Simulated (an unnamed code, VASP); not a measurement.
# Two plane-wave programs on Nb

```
Nb
1.0
    -1.66395    1.66395    1.66395
     1.66395   -1.66395    1.66395
     1.66395    1.66395   -1.66395
Nb
1
Direct
  0.00000 0.00000 0.00000
```

Alike in both runs: task relaxation of cell and atoms; functional r2SCAN; k mesh 26 × 26 × 26; occupations fermi-dirac, width 0.05 eV; no spin polarisation.

|  | VASP | unnamed code |
| --- | --- | --- |
| version | VASP 6.6.1 | unnamed code |
| potentials or method | VASP PAW PBE potentials, release 64 (Nb_sv) | PAW with the unnamed code's default frozen-core files, scalar-relativistic |
| plane-wave cutoff (eV) | 550 | 500 |
| valence electrons in the cell | 13 | 13 |

The unnamed code gave:

| Quantity | Value |
| --- | --- |
| relaxed volume (Å³/atom) | 18.02 |
| relaxed length of the cell vector where the two differ most in proportion (Å) | 2.861 |

Question: Which values does VASP return?

Answer: Relaxed volume (Å³/atom): 18.01; relaxed length of the cell vector where the two differ most in proportion (Å): 2.860.

VASP's potentials were made for PBE, not for r2SCAN.

Cost of the runs:

- unnamed code: 17 s of wall time on 1 thread of an AMD EPYC 9R45 (Zen 5), started by `dft run input.yaml --threads 1 --pin off --max-ram 2560MiB --backend cpu --events-out ev --progress --plain --runs-dir out`.

Each time is that of a single run on a shared host, so it is rough. The unnamed code's time covers its whole relaxation, of 5 steps. The unnamed code was a development build.
